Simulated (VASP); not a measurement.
Wanted: the native input for a VASP 6.6.1 run.

```yaml
Task: relaxation of cell and atoms
Functional: PBE
Potentials_or_basis: VASP PAW PBE potentials, release 64 (Mo_sv, S)
Cutoff: 600 eV
k_mesh: 11 × 11 × 6
Occupations: fermi-dirac, width 0.03 eV
Spin: no spin polarisation
Dipole_correction: no
Further_INCAR_settings: ALGO = Normal; EDIFF = 1e-06; IBRION = 2; EDIFFG = -0.005; NSW = 100; ISIF = 3
```

The structure of MoS2 (CdI2 type) lies in POSCAR:

```
MoS2
1.0
    3.3644899017      0.0000000000      0.0000000000
   -1.6822449509      2.9137337257      0.0000000000
    0.0000000000      0.0000000000      5.3831838427
Mo S
1 2
Direct
    0.0000000000      0.0000000000      0.0000000000
    0.3333333333      0.6666666667      0.2500000000
    0.6666666667      0.3333333333      0.7500000000
```

These files were run (other wordings do the same):

INCAR

```
SYSTEM = MoS2
ALGO = Normal
EDIFF = 1E-6
EDIFFG = -0.005
ENCUT = 600
GGA = PE
IBRION = 2
ISIF = 3
ISMEAR = -1
LASPH = .True.
LCHARG = .False.
LREAL = .False.
LWAVE = .False.
NELM = 80
NSW = 100
PREC = Accurate
SIGMA = 0.03
```

KPOINTS

```
k-points
0
Gamma
  11 11 6
  0 0 0
```

Potentials or basis: VASP PAW PBE potentials, release 64 (Mo_sv, S).

The run is started by

```sh
$ cat potpaw_PBE.64/Mo_sv/POTCAR potpaw_PBE.64/S/POTCAR > POTCAR
$ mpirun -np 1 vasp_std > vasp.out
```

It gave:

```yaml
Relaxed_volume: 19.75 Å³/atom
Relaxed_cell: a = 3.194 Å, b = 3.194 Å, c = 6.708 Å, α = 90.00°, β = 90.00°, γ = 120.00°
Space_group_after_relaxing_to_0.1_Å: P-3m1 (No. 164)
Energy_gained_by_relaxing: 160.4 meV/atom
Ionic_steps: 22
Pressure_after_relaxing: 0.0 GPa
Band_gap_on_the_k_mesh: zero (bands 13 and 14 overlap by 0.47 eV)
```

Caveat: a cell axis changed by over 15 % at a fixed basis, so the end point is rough; this functional lacks dispersion, which binds layers or chains, so the pressure and a relaxed spacing across them are unreliable.

Run time: 51 min on 1 thread of AMD EPYC 7R13, on a shared host, peak memory 0.24 GiB.
